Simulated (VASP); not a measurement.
# BiP (P1) in VASP: single point with PBE

Aim: the single point of BiP with PBE.

All numbers are computed with VASP 6.6.1; they aren't measurements. Logs are shortened: lines on timing, memory, paths and dates and some standing lists are left out, and cuts for length are marked.

### Step 1. The cell of the first run

The typed cell holds 2 atoms: a = 4.174 Å, b = 3.999 Å, c = 4.232 Å, α = 58.12°, β = 58.74°, γ = 59.70°.

### Step 2. Single point, PBE

INCAR

```
PREC = Accurate
ENCUT = 500
EDIFF = 1E-6
ISMEAR = -1
SIGMA = 0.0776
LREAL = False
LASPH = True
NELM = 120
ALGO = Normal
ISIF = 2
LWAVE = False
LCHARG = True
GGA = PE
LELF = True
LVHAR = True
NBANDS = 17
GGA_COMPAT = False
```

KPOINTS

```
Automatic mesh
0
Gamma
  5 6 5
  0.5 0 0
```

POSCAR

```
BiP
1.0
    0.0129650000      3.0151890000      2.8867770000
    2.8714970000      0.1183060000      2.7814350000
    2.9733910000      3.0117410000      0.0164130000
Bi P
1 1
Direct
    0.9566480000      0.8739480000      0.0258500000
    0.6166640000      0.4671440000      0.4519520000
```

Potentials or basis: VASP PAW PBE potentials, release 64 (Bi_d, P).

Launch:

```console
$ cat potpaw_PBE.64/Bi_d/POTCAR potpaw_PBE.64/P/POTCAR > POTCAR
$ mpirun -np 1 vasp_std > vasp.out
```

OUTCAR:

```text
PREC = Accurate
   ENCUT = 500
   EDIFF = 1E-6
   ISMEAR = -1
   LREAL = False
   LASPH = True
   NELM = 120
   ISIF = 2
   GGA = PE

 ion  position               nearest neighbor table
   1  0.957  0.874  0.026-   2 2.12   2 2.76   2 2.97   2 3.06   2 3.32
   2  0.617  0.467  0.452-   1 2.12   1 2.76   1 2.97   1 3.06   1 3.32

  LATTYP: Found a triclinic cell.
 ALAT       =     4.0034603966
 B/A-ratio  =     1.0571469947
 C/A-ratio  =     1.0169068820
 COS(alpha) =     0.0131663219
 COS(beta)  =     0.4785298912
 COS(gamma) =     0.5295125865

  Lattice vectors:

 A1 = (  -0.1018940000,  -2.8934350000,   2.7650220000)
 A2 = (  -2.9733910000,  -3.0117410000,  -0.0164130000)
 A3 = (   2.8585320000,  -2.8968830000,  -0.1053420000)

Analysis of symmetry for initial positions (statically):
=====================================================================
 Subroutine PRICEL returns:
 Original cell was already a primitive cell.

 Routine SETGRP: Setting up the symmetry group for a
 triclinic supercell.

 Subroutine GETGRP returns: Found  1 space group operations
 (whereof  1 operations were pure point group operations)
 out of a pool of  2 trial point group operations.

The static configuration has the point symmetry C_1 .

Analysis of symmetry for dynamics (positions and initial velocities):
=====================================================================
 Subroutine PRICEL returns:
 Original cell was already a primitive cell.

 Routine SETGRP: Setting up the symmetry group for a
 triclinic supercell.

 Subroutine GETGRP returns: Found  1 space group operations
 (whereof  1 operations were pure point group operations)
 out of a pool of  2 trial point group operations.

The dynamic configuration has the point symmetry C_1 .

 Subroutine INISYM returns: Found  1 space group operations
 (whereof  1 operations are pure point group operations),
 and found     1 'primitive' translations

----------------------------------------------------------------------------------------

                                     Primitive cell

  volume of cell :      48.6358
[... 80 lines left out ...]
   PREC   = accura    normal or accurate (medium, high low for compatibility)
   ISTART =      0    job   : 0-new  1-cont  2-samecut
   ICHARG =      2    charge: 1-file 2-atom 10-const
   ISPIN  =      1    spin polarized calculation?
   LNONCOLLINEAR =      F non collinear calculations
   LSORBIT =      F    spin-orbit coupling
   LASPH  =      T    aspherical Exc in radial PAW
   ENCUT  =  500.0 eV  36.75 Ry    6.06 a.u.   7.61  7.29  7.72*2*pi/ulx,y,z
   NELM   =    120;   NELMIN=  2; NELMDL= -5     # of ELM steps
   EDIFF  = 0.1E-05   stopping-criterion for ELM
   LREAL  =      F    real-space projection
   EDIFFG = 0.1E-04   stopping-criterion for IOM
   NSW    =      0    number of steps for IOM
   IBRION =     -1    ionic relax: 0-MD 1-quasi-New 2-CG
   NFREE  =      0    steps in history (QN), initial steepest desc. (CG)
   ISIF   =      2    stress and relaxation
   ISYM   =      2    0-nonsym 1-usesym 2-fastsym
   POTIM  = 0.5000    time-step for ionic-motion
   TEBEG  =    0.0;   TEEND  =   0.0 temperature during run
   PSTRESS=    0.0 pullay stress
   NELECT =      20.0000    total number of electrons
   NUPDOWN=      -1.0000    fix difference up-down
   EMIN   =  10.00;   EMAX   =-10.00  energy-range for DOS
   EFERMI =   0.00;   METHOD = LEGACY
   ISMEAR =    -1;   SIGMA  =   0.08  broadening in eV -4-tet -1-fermi 0-gaus
   EFERMI_NEDOS =   21; number of points for ismear=-14 and -15
   IALGO  =     38    algorithm
   IMIX   =      4    mixing-type and parameters
     AMIX     =   0.40;   BMIX     =  1.00
     AMIX_MAG =   1.60;   BMIX_MAG =  1.00
  volume/ion in A,a.u.               =      24.32       164.11
  Fermi-wavevector in a.u.,A,eV,Ry     =   1.217399  2.300550 20.164651  1.482060
  Thomas-Fermi vector in A             =   2.352721
   LORBIT       =      0    0 simple, 1 ext, 2 COOP (PROOUT), +10 PAW based schemes
   GGA     = PE    functional components
   LHFCALC =     F    Hartree Fock is set to
   AEXX    =    0.0000 exact exchange contribution
   IVDW    =     0    specifies the selected vdW correction
   LEPSILON=     F    determine dielectric tensor
   LRPA    =     F    only Hartree local field effects (RPA)
 non-spin polarized calculation
  energy-cutoff  :      500.00
  volume of cell :       48.64
 maximum number of plane-waves:      1252
   NGX = 15   NGY = 15   NGZ = 15

 number of electron      19.9999998 magnetization

 Free energy of the ion-electron system (eV)
  ---------------------------------------------------
  ext. energy  EPLUGINS =         0.00000000
  ---------------------------------------------------
  free energy    TOTEN  =        -7.19241273 eV

  energy without entropy =       -7.19173970  energy(sigma->0) =       -7.19207622

 E-fermi :   7.6016     XC(G=0): -10.1169

 val. band max:        7.2273465367   @ k =   0.1000   0.1667   0.4000
 cond. band min:       8.0023225530   @ k =  -0.1000   0.5000   0.4000
 fundamental gap:      0.7749760162
 Fermi energy:         7.6016333037

 k-point     1 :       0.1000    0.0000   -0.0000
  band No.  band energies     occupation
      1     -15.9017      2.00000
      2     -15.6385      2.00000
      3     -15.6196      2.00000
      4     -15.6145      2.00000
      5     -15.5977      2.00000
      6      -7.2319      2.00000
[... 457 lines left out ...]
      4     -15.6007      2.00000
      5     -15.5818      2.00000
      6      -6.0430      2.00000
[... 9 lines left out ...]
     16      17.0494      0.00000
     17      17.9845      0.00000

 [... further k-points ...]

------------------------ aborting loop because EDIFF is reached ----------------------------------------

  FORCE on cell =-STRESS in cart. coord.  units (eV):
  Direction    XX          YY          ZZ          XY          YZ          ZX
  --------------------------------------------------------------------------------------
  -------------------------------------------------------------------------------------
  Total        1.0532613      1.6580663     19.5711624     -0.2263694     -1.8690482     -0.5995880
  in kB       34.6969189     54.6206281    644.7203958     -7.4571444    -61.5708709    -19.7518472
  external PRESSURE =     244.6793143 kB  Pullay stress =       0.0000000 kB

 VOLUME and BASIS-vectors are now :
 -----------------------------------------------------------------------------
  energy-cutoff  :      500.00
  volume of cell :       48.64
      direct lattice vectors                 reciprocal lattice vectors
     0.012965000  3.015189000  2.886777000    -0.172198777  0.169076463  0.170582995
     2.871497000  0.118306000  2.781435000     0.177744413 -0.176481302  0.183533409
     2.973391000  3.011741000  0.016413000     0.165413835  0.169696300 -0.177987773

 POSITION                                       TOTAL-FORCE (eV/Angst)
 -----------------------------------------------------------------------------------
      2.59880      3.06572      5.19288        -0.135372      0.089519      9.048632
      2.69323      3.27579      3.08692         0.135372     -0.089519     -9.048632
 -----------------------------------------------------------------------------------
    total drift:                               -0.000062      0.000008      0.000238

  FREE ENERGIE OF THE ION-ELECTRON SYSTEM (eV)
  ---------------------------------------------------
  free  energy   TOTEN  =        -7.1924127286 eV

  energy  without entropy=       -7.1917397024  energy(sigma->0) =       -7.19207622
```

OSZICAR:

```text
N       E                     dE             d eps       ncg     rms          rms(c)
DAV:   1     0.143867199804E+03    0.14387E+03   -0.92012E+03  2584   0.128E+03
DAV:   2     0.265966629182E+01   -0.14121E+03   -0.13739E+03  2685   0.320E+02
DAV:   3    -0.742461983685E+01   -0.10084E+02   -0.10032E+02  3373   0.883E+01
DAV:   4    -0.765591000345E+01   -0.23129E+00   -0.23115E+00  3198   0.144E+01
DAV:   5    -0.766452275971E+01   -0.86128E-02   -0.86121E-02  3685   0.263E+00    0.558E+00
DAV:   6    -0.721496108398E+01    0.44956E+00   -0.10690E+00  3401   0.660E+00    0.320E+00
DAV:   7    -0.719464560615E+01    0.20315E-01   -0.26215E-01  3148   0.261E+00    0.175E+00
DAV:   8    -0.719323572908E+01    0.14099E-02   -0.36283E-02  3391   0.141E+00    0.302E-01
DAV:   9    -0.719239263259E+01    0.84310E-03   -0.68413E-03  3375   0.617E-01    0.753E-02
DAV:  10    -0.719239722594E+01   -0.45933E-05   -0.75610E-04  3164   0.189E-01    0.658E-02
DAV:  11    -0.719241327978E+01   -0.16054E-04   -0.96091E-05  3665   0.927E-02    0.129E-02
DAV:  12    -0.719241272856E+01    0.55122E-06   -0.71305E-06  3187   0.189E-02
   1 F= -.71924127E+01 E0= -.71920762E+01  d E =-.673026E-03
```

Run time: 91 s. Hardware: 1 thread of Intel Xeon 8481C, shared host; peak memory 0.21 GiB.

Results:

| Quantity | Value |
| --- | --- |
| Free energy | -7.1924 eV |
| Pressure | 24.5 GPa |
| Largest force | 9.050 eV/Å |
| Band gap on the k mesh | 0.78 eV (least direct gap 0.98 eV) |

Forces in eV/Å, atoms in the order of the input:
```
Bi  -0.135  0.090  9.049
P    0.135 -0.090 -9.049
```

Levels at points of the mesh, in eV from the valence-band top:
| k point | band 6 | band 7 | band 8 | band 9 | band 10 | band 11 | band 12 | band 13 | band 14 | band 15 |
| --- | --- | --- | --- | --- | --- | --- | --- | --- | --- | --- |
| (0.50, 0.00, 0.00) | -13.15 | -8.74 | -2.43 | -1.55 | -1.05 | 0.78 | 2.10 | 3.82 | 7.63 | 9.52 |
| (0.50, 0.50, 0.00) | -11.66 | -9.84 | -3.92 | -3.63 | -3.59 | 2.41 | 6.40 | 6.69 | 8.28 | 9.71 |

Caveat: the stress differs along the axes, from 3 to 64 GPa; spin-orbit coupling is left out, which moves the levels of the heavy elements; a shifted mesh leaves out Γ, where band edges can lie; forces of over 1 eV/Å act on the atoms, so gaps and moduli don't describe the material at rest. A k mesh can miss the band edges.
